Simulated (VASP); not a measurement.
A run of VASP 6.6.1:

Contents of INCAR:

```
SYSTEM = PbS
  ALGO = Normal
  EDIFF = 1E-8
  ENCUT = 520
  GGA = PE
  ISIF = 2
  ISMEAR = 0
  LASPH = .True.
  LCHARG = .False.
  LEPSILON = .True.
  LREAL = .False.
  LWAVE = .False.
  NELM = 100
  PREC = Accurate
  SIGMA = 0.01
```

Contents of KPOINTS:

```
k-points
0
Gamma
  6 6 4
  0 0 0
```

Contents of POSCAR:

```
PbS
1.0
    2.0429167601     -3.5384929633      0.0000000000
    2.0429167601      3.5384929633      0.0000000000
    0.0000000000      0.0000000000      7.4692077002
Pb S
2 2
Direct
   -0.0000017297      1.0000017297      0.4829158624
    1.0000017297     -0.0000017297      0.9829158624
    0.6666675253      0.3333324747      0.6962841376
    0.3333324747      0.6666675253      0.1962841376
```

Potentials or basis: VASP PAW PBE potentials, release 64 (Pb_d, S).

Command:

```bash
$ cat potpaw_PBE.64/Pb_d/POTCAR potpaw_PBE.64/S/POTCAR > POTCAR
$ mpirun -np 1 vasp_std > vasp.out
```

Hardware: 1 thread of Intel(R) Xeon(R) Platinum 8488C (Sapphire Rapids) (shared host).

Problem. Estimate the wall time of this run.

Solution. Run time: 19 min on 1 thread of Intel(R) Xeon(R) Platinum 8488C (Sapphire Rapids) (shared host), peak memory 0.52 GiB. Counts: scf iterations 182, k points 39.
